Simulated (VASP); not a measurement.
Write the native input for VASP 6.6.1 that does the following.

```yaml
Task: single point
Functional: revPBE
Potentials_or_basis: VASP PAW PBE potentials, release 64 (Re)
Cutoff: 600 eV
k_mesh: 14 × 14 × 14
Occupations: fermi-dirac, width 0.1 eV
Spin: no spin polarisation
Dipole_correction: no
Further_INCAR_settings: ALGO = Normal; EDIFF = 1e-06; NBANDS = 10
```

The structure of Re lies in POSCAR:

```
Re
1.0
   -1.5607106762      1.5607106762      1.5607106762
    1.5607106762     -1.5607106762      1.5607106762
    1.5607106762      1.5607106762     -1.5607106762
Re
1
Direct
    0.0000000000      0.0000000000      0.0000000000
```

This isn't the form of Re at room conditions, which is hcp.

The input as run:

INCAR

```
SYSTEM = Re
PREC = Accurate
ENCUT = 600
EDIFF = 1E-6
ISMEAR = -1
SIGMA = 0.1
LREAL = .FALSE.
LASPH = .TRUE.
NELM = 120
ALGO = Normal
ISIF = 2
LWAVE = .FALSE.
LCHARG = .TRUE.
GGA = RE
LELF = .TRUE.
LVHAR = .TRUE.
NBANDS = 10
GGA_COMPAT = .FALSE.
```

KPOINTS

```
Automatic mesh
0
G
  14 14 14
  0 0 0
```

Potentials or basis: VASP PAW PBE potentials, release 64 (Re).

Run with:

```console
$ cat potpaw_PBE.64/Re/POTCAR > POTCAR
$ mpirun -np 1 vasp_std > vasp.out
```

It gave:

```
Pressure               : -0.5 GPa
Band gap on the k mesh : zero (an odd number of electrons rules out a gap without spin polarisation)
```

Caveat: the PAW data sets were made with another functional, which shifts forces and pressure a little; spin-orbit coupling is left out, which moves the levels of the heavy elements.

Wall time 18 s on 1 thread of Intel Xeon 8259CL, on a shared host, peak memory 0.15 GiB.
